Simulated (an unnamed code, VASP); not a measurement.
B: VASP beside the unnamed code

```
B
1.0
     1.71490    0.00000    0.00000
    -0.85745    1.48515    0.00000
     0.00000    0.00000   26.31009
B
6
Cartesian
  0.8575 0.4951 24.1149
  0.0000 0.0000 6.5775
  0.8575 0.4951 15.3502
  0.0000 0.9901 10.9599
  0.0000 0.0000 19.7326
  0.0000 0.9901 2.1952
```

Alike in both runs: functional PBE; k mesh 12 × 12 × 2; occupations gaussian, width 0.1 eV; no spin polarisation.

The unnamed code relaxed the structure, and its values are those at the end. VASP's run is a single point on that final structure, the one shown.

|  | VASP | unnamed code |
| --- | --- | --- |
| version | VASP 6.6.1 | unnamed code |
| potentials or method | VASP PAW PBE potentials, release 64 (B) | scalar-relativistic, plane waves, PAW |
| plane-wave cutoff (eV) | 520 | 420 |
| valence electrons in the cell | 18 | 18 |

```tsv
	VASP	unnamed code	unnamed code less VASP
gap on the k mesh at the Fermi level (eV)	none	none	-
pressure (GPa)	0.0	0.0	+0.05
```

A gap of «none» marks a metal or a gap that the smearing closes. The functional is the same, so the differences come from potentials, cutoffs and numerics.

Time and hardware:

- unnamed code: 90 s of wall time on 1 thread of an Arm Neoverse V2, started by `dft run input.yaml --threads 1 --pin off --max-ram 2560MiB --backend cpu --events-out ev --progress --plain --runs-dir out`.

Each time is that of a single run on a shared host, so it is rough. The unnamed code's time covers its whole relaxation, of 52 steps. The unnamed code was a development build. These times show the scale of the cost.
